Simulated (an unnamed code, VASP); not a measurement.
# One calculation of Tl, two programs

Contents of INCAR:

```
SYSTEM = Tl
PREC     = Accurate       ! precision mode
ENCUT    = 520            ! plane-wave cutoff, eV
EDIFF    = 1E-6           ! SCF threshold, eV
ISMEAR   = 0              ! smearing method
SIGMA    = 0.01           ! smearing width, eV
LREAL    = .FALSE.        ! projectors in reciprocal space
LASPH    = .TRUE.         ! aspherical terms in the spheres
NELM     = 80             ! most SCF steps
ALGO     = Normal         ! electronic algorithm
ISIF     = 2              ! what is computed and relaxed
LWAVE    = .FALSE.        ! write WAVECAR
LCHARG   = .FALSE.        ! write CHGCAR
GGA      = CA             ! functional
NBANDS   = 20             ! bands
```

Contents of KPOINTS:

```
regular mesh
0
G
  11 11 6
  0 0 0
```

Contents of POSCAR:

```
Tl
1.0
    3.4014029632      0.0000000000      0.0000000000
   -1.7007014816      2.9457013746      0.0000000000
    0.0000000000      0.0000000000      5.4430041633
Tl
2
Direct
    0.3333333333      0.6666666667      0.2500000000
    0.6666666667      0.3333333333      0.7500000000
```

Input for the unnamed code:

```yaml
crystal:
  lattice:
    - [3.4014029632, 0.0, 0.0]
    - [-1.7007014816, 2.9457013746, 0.0]
    - [0.0, 0.0, 5.4430041633]
  atoms:
    - { symbol: Tl, position: [0.3333333333, 0.6666666667, 0.25] }
    - { symbol: Tl, position: [0.6666666667, 0.3333333333, 0.75] }
hamiltonian:
  xc: lda
  pseudopotentials:
    kind: paw
    paw:
      Tl: "pseudopotentials/Tl.paw"
basis:
  ecutwfc: 420
  fft_grid_basis: typed
kpoints:
  mp_grid: { grid: [11, 11, 6], shift: [0, 0, 0] }
magnetization:
  spin_polarized: false
scf:
  occupations: { method: gaussian, width: 0.01 }
  lower_state_search: "off"
output:
  stress: true
```

Alike in both runs: task single point; functional LDA; k mesh 11 × 11 × 6; occupations gaussian, width 0.01 eV; no spin polarisation.

|  | VASP | unnamed code |
| --- | --- | --- |
| version | VASP 6.6.1 | unnamed code |
| potentials or method | VASP PAW LDA potentials, release 64 (Tl_d) | plane waves (420 eV) with PAW, scalar-relativistic |
| plane-wave cutoff (eV) | 520 | 420 |
| valence electrons in the cell | 26 | 26 |

|  | VASP | unnamed code | unnamed code less VASP |
| --- | --- | --- | --- |
| pressure (GPa) | 0.1 | -0.1 | -0.10 |
| traceless stress, the component that is largest in VASP (GPa) | 0.69 | 0.67 | -0.026 |

The unnamed code warns that its potentials were made for another functional, while VASP's fit it. LDA's correlation is that of Perdew and Zunger in VASP and of Perdew and Wang (1992) in the unnamed code.

Spin-orbit coupling is off throughout.

Cost of the runs:

- unnamed code: 1.3 s of wall time on 2 threads of an Arm Neoverse V1, started by `dft run input.yaml --threads 2 --pin off --max-ram 5120MiB --backend cpu --events-out ev --progress --plain --runs-dir out`.

Each time is that of a single run on a host shared with other jobs, which can slow it. A time includes anything else that the run computed. The unnamed code was a development build. These times show the scale of the cost.
